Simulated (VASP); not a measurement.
# Co2W (P-62m) in VASP: further runs

Runs on Co2W. Level: PBE. Tasks: single point.

Everything below comes from runs of VASP 6.6.1. Logs are shortened: lines on timing, memory, paths and dates and some standing lists are left out, and cuts for length are marked.

## 1. The cell of the first run

It takes space group P-62m (No. 189, hexagonal). Conventional cell: a = 4.560 Å, b = 4.560 Å, c = 4.125 Å, α = 90.00°, β = 90.00°, γ = 120.00°. Co (site symmetry -62m) has 6 Co at 2.55 Å and 6 W at 2.63 Å within 3.4 Å. Co (site symmetry m2m) has 8 Co at 2.55 to 2.65 Å and 4 W at 2.57 Å within 3.4 Å. W (site symmetry -6) has 9 Co at 2.57 to 2.63 Å and 3 W at 2.63 Å within 3.4 Å.

## 2. Single point, PBE

INCAR reads:

```
PREC = Accurate
ENCUT = 520
EDIFF = 1E-6
ISMEAR = 0
SIGMA = 0.1
LREAL = False
LASPH = True
NELM = 100
ALGO = Fast
ISIF = 2
LWAVE = False
LCHARG = False
GGA = PE
NBANDS = 41
```

KPOINTS reads:

```
Automatic mesh
0
Gamma
  12 12 10
```

POSCAR reads:

```
Co2W
1.0
    4.5602332318      0.0000000000      0.0000000000
   -2.2801166159      3.9492778259      0.0000000000
    0.0000000000      0.0000000000      4.1247328919
Co W
4 2
Direct
    0.0000000000      0.0000000000      0.0000000000
    0.0000000000      0.3293286983      0.5000000000
    0.6706713017      0.6706713017      0.5000000000
    0.3293286983      0.0000000000      0.5000000000
    0.6666666667      0.3333333333      0.0000000000
    0.3333333333      0.6666666667      0.0000000000
```

Potentials or basis: VASP PAW PBE potentials, release 64 (Co, W_sv).

Command:

```sh
$ cat potpaw_PBE.64/Co/POTCAR potpaw_PBE.64/W_sv/POTCAR > POTCAR
$ mpirun -np 1 vasp_std > vasp.out
```

OUTCAR:

```text
PREC = Accurate
   ENCUT = 520
   EDIFF = 1E-6
   ISMEAR = 0
   LREAL = False
   LASPH = True
   NELM = 100
   ISIF = 2
   GGA = PE

 ion  position               nearest neighbor table
   1  0.000  0.000  0.000-   2 2.55   3 2.55   2 2.55   3 2.55   4 2.55   4 2.55   6 2.63   5 2.63
                             6 2.63   5 2.63   5 2.63   6 2.63
   2  0.000  0.329  0.500-   1 2.55   1 2.55   5 2.57   5 2.57   6 2.57   6 2.57   3 2.60   4 2.60
                             4 2.65   3 2.65   3 2.65   4 2.65
   3  0.671  0.671  0.500-   1 2.55   1 2.55   5 2.57   5 2.57   6 2.57   6 2.57   2 2.60   4 2.60
                             4 2.65   2 2.65   2 2.65   4 2.65
   4  0.329  0.000  0.500-   1 2.55   1 2.55   6 2.57   6 2.57   5 2.57   5 2.57   2 2.60   3 2.60
                             2 2.65   3 2.65   3 2.65   2 2.65
   5  0.667  0.333  0.000-   2 2.57   2 2.57   4 2.57   4 2.57   3 2.57   3 2.57   6 2.63   1 2.63
                             6 2.63   1 2.63   1 2.63   6 2.63
   6  0.333  0.667  0.000-   4 2.57   4 2.57   2 2.57   2 2.57   3 2.57   3 2.57   5 2.63   1 2.63
                             5 2.63   1 2.63   1 2.63   5 2.63

  LATTYP: Found a hexagonal cell.
 ALAT       =     4.5602332318
 C/A-ratio  =     0.9045004240

  Lattice vectors:

 A1 = (   4.5602332318,   0.0000000000,   0.0000000000)
 A2 = (  -2.2801166159,   3.9492778259,   0.0000000000)
 A3 = (   0.0000000000,   0.0000000000,   4.1247328919)

Analysis of symmetry for initial positions (statically):
=====================================================================
 Subroutine PRICEL returns:
 Original cell was already a primitive cell.

 Routine SETGRP: Setting up the symmetry group for a
 hexagonal supercell.

 Subroutine GETGRP returns: Found 12 space group operations
 (whereof 12 operations were pure point group operations)
 out of a pool of 24 trial point group operations.

The static configuration has the point symmetry D_3h.

Analysis of symmetry for dynamics (positions and initial velocities):
=====================================================================
 Subroutine PRICEL returns:
 Original cell was already a primitive cell.

 Routine SETGRP: Setting up the symmetry group for a
 hexagonal supercell.

 Subroutine GETGRP returns: Found 12 space group operations
 (whereof 12 operations were pure point group operations)
 out of a pool of 24 trial point group operations.

The dynamic configuration has the point symmetry D_3h.

 Subroutine INISYM returns: Found 12 space group operations
 (whereof 12 operations are pure point group operations),
 and found     1 'primitive' translations

----------------------------------------------------------------------------------------

                                     Primitive cell

  volume of cell :      74.2849

  direct lattice vectors                    reciprocal lattice vectors
     4.560233232  0.000000000  0.000000000     0.219287030  0.126605426  0.000000000
    -2.280116616  3.949277826  0.000000000     0.000000000  0.253210851  0.000000000
     0.000000000  0.000000000  4.124732892     0.000000000  0.000000000  0.242439941

  length of vectors
     4.560233232  4.560233232  4.124732892     0.253210851  0.253210851  0.242439941

  position of ions in fractional coordinates (direct lattice)
     0.000000000  0.000000000  0.000000000
     0.000000000  0.329328698  0.500000000
     0.670671302  0.670671302  0.500000000
     0.329328698  0.000000000  0.500000000
     0.666666667  0.333333333  0.000000000
     0.333333333  0.666666667  0.000000000

  ion indices of the primitive-cell ions
   primitive index   ion index
                 1           1
                 2           2
                 3           3
                 4           4
                 5           5
                 6           6

----------------------------------------------------------------------------------------

 KPOINTS: Automatic mesh

Automatic generation of k-mesh.
 Grid dimensions read from file:
 generate k-points for:   12   12   10

 Generating k-lattice:

  Cartesian coordinates                     Fractional coordinates (reciprocal lattice)
     0.018273919  0.010550452  0.000000000     0.083333333  0.000000000  0.000000000
     0.000000000  0.021100904  0.000000000     0.000000000  0.083333333  0.000000000
     0.000000000  0.000000000  0.024243994     0.000000000  0.000000000  0.100000000

  Length of vectors
     0.021100904  0.021100904  0.024243994

  Shift w.r.t. Gamma in fractional coordinates (k-lattice)
     0.000000000  0.000000000  0.000000000

 Subroutine IBZKPT returns following result:
 ===========================================

 Found    114 irreducible k-points:

 Following reciprocal coordinates:
            Coordinates               Weight
  0.000000  0.000000  0.000000      1.000000
  0.083333  0.000000  0.000000      6.000000
  0.166667  0.000000  0.000000      6.000000
  0.250000  0.000000  0.000000      6.000000
  0.333333  0.000000  0.000000      6.000000
  0.416667  0.000000  0.000000      6.000000
[... 16 lines left out ...]
  0.250000  0.000000  0.100000     12.000000
  0.333333  0.000000  0.100000     12.000000
 [... further k-points ...]
   k-points           NKPTS =    114   k-points in BZ     NKDIM =    114   number of bands    NBANDS=     41
   number of dos      NEDOS =    301   number of ions     NIONS =      6
   total plane-waves  NPLWV =  41472
   dimension x,y,z NGX =    36 NGY =   36 NGZ =   32
   dimension x,y,z NGXF=    72 NGYF=   72 NGZF=   64
   ions per type =               4   2
   NGX,Y,Z   is equivalent  to a cutoff of  13.12, 13.12, 12.90 a.u.
   NGXF,Y,Z  is equivalent  to a cutoff of  26.25, 26.25, 25.79 a.u.
 SYSTEM =  unknown system
   PREC   = accura    normal or accurate (medium, high low for compatibility)
   ISTART =      0    job   : 0-new  1-cont  2-samecut
   ICHARG =      2    charge: 1-file 2-atom 10-const
   ISPIN  =      1    spin polarized calculation?
   LNONCOLLINEAR =      F non collinear calculations
   LSORBIT =      F    spin-orbit coupling
   LASPH  =      T    aspherical Exc in radial PAW
   ENCUT  =  520.0 eV  38.22 Ry    6.18 a.u.   8.48  8.48  7.67*2*pi/ulx,y,z
   NELM   =    100;   NELMIN=  2; NELMDL= -5     # of ELM steps
   EDIFF  = 0.1E-05   stopping-criterion for ELM
   LREAL  =      F    real-space projection
   EDIFFG = 0.1E-04   stopping-criterion for IOM
   NSW    =      0    number of steps for IOM
   IBRION =     -1    ionic relax: 0-MD 1-quasi-New 2-CG
   NFREE  =      0    steps in history (QN), initial steepest desc. (CG)
   ISIF   =      2    stress and relaxation
   ISYM   =      2    0-nonsym 1-usesym 2-fastsym
   POTIM  = 0.5000    time-step for ionic-motion
   TEBEG  =    0.0;   TEEND  =   0.0 temperature during run
   PSTRESS=    0.0 pullay stress
   NELECT =      64.0000    total number of electrons
   NUPDOWN=      -1.0000    fix difference up-down
   EMIN   =  10.00;   EMAX   =-10.00  energy-range for DOS
   EFERMI =   0.00;   METHOD = LEGACY
   ISMEAR =     0;   SIGMA  =   0.10  broadening in eV -4-tet -1-fermi 0-gaus
   EFERMI_NEDOS =   21; number of points for ismear=-14 and -15
   IALGO  =     68    algorithm
   IMIX   =      4    mixing-type and parameters
     AMIX     =   0.40;   BMIX     =  1.00
     AMIX_MAG =   1.60;   BMIX_MAG =  1.00
  volume/ion in A,a.u.               =      12.38        83.55
  Fermi-wavevector in a.u.,A,eV,Ry     =   1.557763  2.943745 33.016232  2.426625
  Thomas-Fermi vector in A             =   2.661366
   LORBIT       =      0    0 simple, 1 ext, 2 COOP (PROOUT), +10 PAW based schemes
   GGA     = PE    functional components
   LHFCALC =     F    Hartree Fock is set to
   AEXX    =    0.0000 exact exchange contribution
   IVDW    =     0    specifies the selected vdW correction
   LEPSILON=     F    determine dielectric tensor
   LRPA    =     F    only Hartree local field effects (RPA)
 non-spin polarized calculation
 RMM-DIIS sequential band-by-band and
 Gauss-broadening in eV      SIGMA  =   0.10
  energy-cutoff  :      520.00
  volume of cell :       74.28
 maximum number of plane-waves:      2061
 NGX is ok and might be reduce to    36
   NGX = 17   NGY = 17   NGZ = 15

 number of electron      64.0000021 magnetization

 Free energy of the ion-electron system (eV)
  ---------------------------------------------------
  ext. energy  EPLUGINS =         0.00000000
  ---------------------------------------------------
  free energy    TOTEN  =       -53.17463019 eV

  energy without entropy =      -53.14077677  energy(sigma->0) =      -53.15770348

 E-fermi :  10.6922     XC(G=0): -13.5545

 val. band max:       10.6901049569   @ k =   0.3333   0.3333   0.5000
 cond. band min:      10.6923938166   @ k =   0.2500   0.2500   0.2000
 fundamental gap:      0.0022888597
 Fermi energy:        10.6922163978

 k-point     1 :       0.0000    0.0000    0.0000
  band No.  band energies     occupation
      1     -63.1927      2.00000
      2     -63.0479      2.00000
      3     -27.8034      2.00000
      4     -27.8034      2.00000
      5     -27.5004      2.00000
      6     -27.2889      2.00000
[... 33 lines left out ...]
     40      13.4893      0.00000
     41      15.2966      0.00000

 k-point     2 :       0.0833    0.0000    0.0000
  band No.  band energies     occupation
      1     -63.1905      2.00000
      2     -63.0501      2.00000
      3     -27.8082      2.00000
      4     -27.7930      2.00000
      5     -27.4972      2.00000
      6     -27.2921      2.00000
[... 33 lines left out ...]
     40      13.7976      0.00000
     41      15.3451      0.00000

 k-point     3 :       0.1667    0.0000    0.0000
  band No.  band energies     occupation
      1     -63.1841      2.00000
      2     -63.0565      2.00000
      3     -27.8211      2.00000
      4     -27.7632      2.00000
      5     -27.4881      2.00000
      6     -27.3016      2.00000
[... 33 lines left out ...]
     40      14.5416      0.00000
     41      15.4231      0.00000

 k-point     4 :       0.2500    0.0000    0.0000
  band No.  band energies     occupation
      1     -63.1743      2.00000
      2     -63.0664      2.00000
      3     -27.8380      2.00000
      4     -27.7188      2.00000
      5     -27.4739      2.00000
      6     -27.3162      2.00000
[... 825 lines left out ...]
     40      14.2861      0.00000
     41      15.4379      0.00000

 k-point    23 :       0.2500    0.0000    0.1000
  band No.  band energies     occupation
      1     -63.1743      2.00000
      2     -63.0664      2.00000
      3     -27.8377      2.00000
      4     -27.7185      2.00000
      5     -27.4755      2.00000
      6     -27.3166      2.00000
[... 33 lines left out ...]
     40      15.0968      0.00000
     41      15.4014      0.00000

 k-point    24 :       0.3333    0.0000    0.1000
  band No.  band energies     occupation
      1     -63.1621      2.00000
      2     -63.0787      2.00000
      3     -27.8539      2.00000
      4     -27.6676      2.00000
      5     -27.4578      2.00000
      6     -27.3347      2.00000
[... 33 lines left out ...]
     40      14.8130      0.00000
     41      15.3228      0.00000

 [... further k-points ...]

------------------------ aborting loop because EDIFF is reached ----------------------------------------

  FORCE on cell =-STRESS in cart. coord.  units (eV):
  Direction    XX          YY          ZZ          XY          YZ          ZX
  --------------------------------------------------------------------------------------
  -------------------------------------------------------------------------------------
  Total        0.0344358      0.0344358     -0.1204436      0.0000000      0.0000000      0.0000000
  in kB        0.7427117      0.7427117     -2.5977289      0.0000000      0.0000000      0.0000000
  external PRESSURE =      -0.3707685 kB  Pullay stress =       0.0000000 kB

 VOLUME and BASIS-vectors are now :
 -----------------------------------------------------------------------------
  energy-cutoff  :      520.00
  volume of cell :       74.28
      direct lattice vectors                 reciprocal lattice vectors
     4.560233232  0.000000000  0.000000000     0.219287030  0.126605426  0.000000000
    -2.280116616  3.949277826  0.000000000     0.000000000  0.253210851  0.000000000
     0.000000000  0.000000000  4.124732892     0.000000000  0.000000000  0.242439941

 POSITION                                       TOTAL-FORCE (eV/Angst)
 -----------------------------------------------------------------------------------
      0.00000      0.00000      0.00000         0.000000     -0.000000     -0.000000
     -0.75091      1.30061      2.06237         0.003617     -0.006265      0.000000
      1.52921      2.64867      2.06237         0.003617      0.006265     -0.000000
      1.50182      0.00000      2.06237        -0.007234     -0.000000     -0.000000
      2.28012      1.31643      0.00000         0.000000     -0.000000     -0.000000
     -0.00000      2.63285      0.00000         0.000000     -0.000000     -0.000000
 -----------------------------------------------------------------------------------
    total drift:                                0.000002      0.000004      0.000000

  FREE ENERGIE OF THE ION-ELECTRON SYSTEM (eV)
  ---------------------------------------------------
  free  energy   TOTEN  =       -53.1746301916 eV

  energy  without entropy=      -53.1407767706  energy(sigma->0) =      -53.15770348
```

Run time: 3.8 min. Hardware: 1 thread of Intel Xeon Platinum 8559C (Emerald Rapids), shared host; peak memory 0.4 GiB.

Results:

| Quantity | Value |
| --- | --- |
| Free energy | -53.1746 eV |
| Pressure | 0.0 GPa |
| Largest force | 0.007 eV/Å |
| Band gap on the k mesh | zero (bands 32 and 33 overlap by 0.62 eV) |

Forces in eV/Å, atoms in the order of the input:
```
Co   0.000  0.000  0.000
Co   0.004 -0.006  0.000
Co   0.004  0.006  0.000
Co  -0.007  0.000  0.000
W    0.000  0.000  0.000
W    0.000  0.000  0.000
```

Caveat: spin-orbit coupling is left out, which moves the levels of the heavy elements; the run has no spin polarisation.

## 3. Single point, PBE, collinear spin, ferromagnetic start

INCAR reads:

```
SYSTEM = Co2W
PREC = Accurate
ENCUT = 520
EDIFF = 1E-6
ISMEAR = 0
SIGMA = 0.1
LREAL = .False.
LASPH = .True.
NELM = 150
ALGO = Fast
ISIF = 2
LWAVE = .False.
LCHARG = .False.
ISPIN = 2
MAGMOM = 3 3 3 3 0 0
LORBIT = 11
LMAXMIX = 4
GGA = PE
NBANDS = 45
```

KPOINTS reads:

```
Automatic mesh
0
Gamma
  6 6 4
  0 0 0
```

POSCAR reads:

```
Co2W
1.0
    4.5588669790      0.0000000000      0.0000000000
   -2.2794334895      3.9480946163      0.0000000000
    0.0000000000      0.0000000000      4.1277428645
Co W
4 2
Direct
    0.0000000000      0.0000000000      0.0000000000
    0.0000000000      0.3304720416      0.5000000000
    0.6695279584      0.6695279584      0.5000000000
    0.3304720416      0.0000000000      0.5000000000
    0.6666666667      0.3333333333      0.0000000000
    0.3333333333      0.6666666667      0.0000000000
```

Potentials or basis: VASP PAW PBE potentials, release 64 (Co, W_sv).

Command:

```sh
$ cat potpaw_PBE.64/Co/POTCAR potpaw_PBE.64/W_sv/POTCAR > POTCAR
$ mpirun -np 1 vasp_std > vasp.out
```

Wall time 2.2 min (1 thread of Intel Xeon Platinum 8559C (Emerald Rapids), shared host); peak memory 0.28 GiB.

The run converged. Its results:

- Free energy: -53.1798 eV
- Pressure: 0.1 GPa
- Largest force: 0.050 eV/Å
- Net moment: 0.38 μB per cell
- Site moments: Co -0.09, +0.19 (each value once); W -0.03 μB
- Valence electrons inside the program's atomic spheres: Co 8.38, 8.32 (each value once); W 12.17

Forces in eV/Å, atoms in the order of the input:
```
Co   0.000  0.000  0.000
Co   0.025 -0.043  0.000
Co   0.025  0.043  0.000
Co  -0.050  0.000  0.000
W    0.000  0.000  0.000
W    0.000  0.000  0.000
```

Stress tensor (GPa, compression positive):
```
 0.25  0.00  0.00
 0.00  0.25  0.00
 0.00  0.00 -0.29
```

Levels at points of the mesh, in eV from the Fermi level:
Spin up:
| k point | band 28 | band 29 | band 30 | band 31 | band 32 | band 33 | band 34 | band 35 | band 36 | band 37 |
| --- | --- | --- | --- | --- | --- | --- | --- | --- | --- | --- |
| (0.00, 0.00, 0.00) | -1.11 | -1.11 | -0.28 | -0.28 | 0.41 | 0.63 | 0.63 | 0.66 | 0.76 | 0.76 |
| (0.50, 0.00, 0.00) | -1.16 | -1.06 | -0.70 | -0.55 | -0.52 | -0.22 | -0.06 | 0.60 | 0.92 | 1.81 |
| (0.00, 0.00, 0.50) | -1.69 | -0.77 | -0.77 | -0.77 | -0.77 | 0.30 | 0.30 | 0.36 | 0.36 | 0.93 |
| (0.50, 0.00, 0.50) | -1.01 | -0.79 | -0.50 | -0.33 | -0.01 | 0.16 | 0.22 | 0.68 | 1.60 | 1.63 |
Spin down:
| k point | band 28 | band 29 | band 30 | band 31 | band 32 | band 33 | band 34 | band 35 | band 36 | band 37 |
| --- | --- | --- | --- | --- | --- | --- | --- | --- | --- | --- |
| (0.00, 0.00, 0.00) | -0.98 | -0.98 | -0.18 | -0.18 | 0.54 | 0.64 | 0.73 | 0.73 | 0.80 | 0.80 |
| (0.50, 0.00, 0.00) | -1.11 | -0.98 | -0.63 | -0.33 | -0.30 | -0.11 | 0.21 | 0.59 | 0.96 | 1.82 |
| (0.00, 0.00, 0.50) | -1.59 | -0.71 | -0.71 | -0.68 | -0.68 | 0.43 | 0.43 | 0.43 | 0.43 | 0.95 |
| (0.50, 0.00, 0.50) | -0.94 | -0.63 | -0.37 | -0.33 | 0.24 | 0.26 | 0.26 | 0.68 | 1.64 | 1.65 |

Caveat: the k points lie up to 0.38 Å⁻¹ apart; spin-orbit coupling is left out, which moves the levels of the heavy elements.

## 4. Single point, PBE, collinear spin, ferromagnetic start

This run uses another cell than the first one, of 12.75 Å³/atom.

INCAR reads:

```
SYSTEM = Co2W
PREC = Accurate
ENCUT = 520
EDIFF = 1E-6
ISMEAR = 0
SIGMA = 0.1
LREAL = .FALSE.
LASPH = .TRUE.
NELM = 150
ALGO = Normal
ISIF = 2
LWAVE = .FALSE.
LCHARG = .FALSE.
ISPIN = 2
MAGMOM = 3 3 3 3 0 0
LORBIT = 11
LMAXMIX = 4
GGA = PE
NBANDS = 45
```

KPOINTS reads:

```
regular mesh
0
G
  6 6 4
  0 0 0
```

POSCAR reads:

```
Co2W
1.0
    4.5403329000      0.0000000000      0.0000000000
   -2.2701664500      3.9320436300      0.0000000000
    0.0000000000      0.0000000000      4.2854382400
Co W
4 2
Direct
    0.0000000000      0.0000000000      0.0000000000
    0.0000000000      0.3333333300      0.5000000000
    0.6666666700      0.6666666700      0.5000000000
    0.3333333300      0.0000000000      0.5000000000
    0.6666666700      0.3333333300      0.0000000000
    0.3333333300      0.6666666700      0.0000000000
```

Command:

```sh
$ cat potpaw_PBE.64/Co/POTCAR potpaw_PBE.64/W_sv/POTCAR > POTCAR
$ mpirun -np 1 vasp_std > vasp.out
```

Wall time 2.4 min (1 thread of Intel Xeon Platinum 8559C (Emerald Rapids), shared host); peak memory 0.29 GiB.

The run converged. Its results:

- Free energy: -53.0467 eV
- Pressure: -6.9 GPa
- Largest force: 0.059 eV/Å
- Band gap on the k mesh: zero (filled and empty bands overlap)
- Net moment: 0.00 μB per cell
- Valence electrons inside the program's atomic spheres: Co 8.34, 8.24 (each value once); W 12.12

Forces on the atoms (eV/Å):
```
Co   0.000  0.000  0.000
Co   0.030 -0.051  0.000
Co   0.030  0.051  0.000
Co  -0.059  0.000  0.000
W    0.000  0.000  0.000
W    0.000  0.000  0.000
```

Stress tensor (GPa, compression positive):
```
 -2.92   0.00   0.00
  0.00  -2.92   0.00
  0.00   0.00 -14.89
```

Levels at points of the mesh, in eV from the Fermi level:
Spin up:
```
           k point  band 30  band 31  band 32  band 33  band 34  band 35
(0.00, 0.00, 0.00)    -0.35    -0.35     0.19     0.36     0.58     0.58
(0.50, 0.00, 0.00)    -0.79    -0.42    -0.38    -0.35     0.13     0.57
(0.00, 0.00, 0.50)    -0.76    -0.73    -0.73     0.28     0.28     0.43
(0.50, 0.00, 0.50)    -0.37    -0.28     0.15     0.16     0.19     0.64
```
Spin down:
```csv
k point,band 29,band 30,band 31,band 32,band 33,band 34,band 35,band 36
"(0.00, 0.00, 0.00)",-0.84,-0.34,-0.34,0.19,0.36,0.58,0.58,0.58
"(0.50, 0.00, 0.00)",-0.94,-0.79,-0.41,-0.38,-0.35,0.13,0.57,0.77
"(0.00, 0.00, 0.50)",-0.76,-0.76,-0.73,-0.73,0.28,0.28,0.43,0.43
"(0.50, 0.00, 0.50)",-0.61,-0.37,-0.28,0.15,0.16,0.19,0.64,1.44
```

Caveat: the k points lie up to 0.37 Å⁻¹ apart, too coarse for converged energies and pressures of a metal; spin-orbit coupling is left out, which moves the levels of the heavy elements.
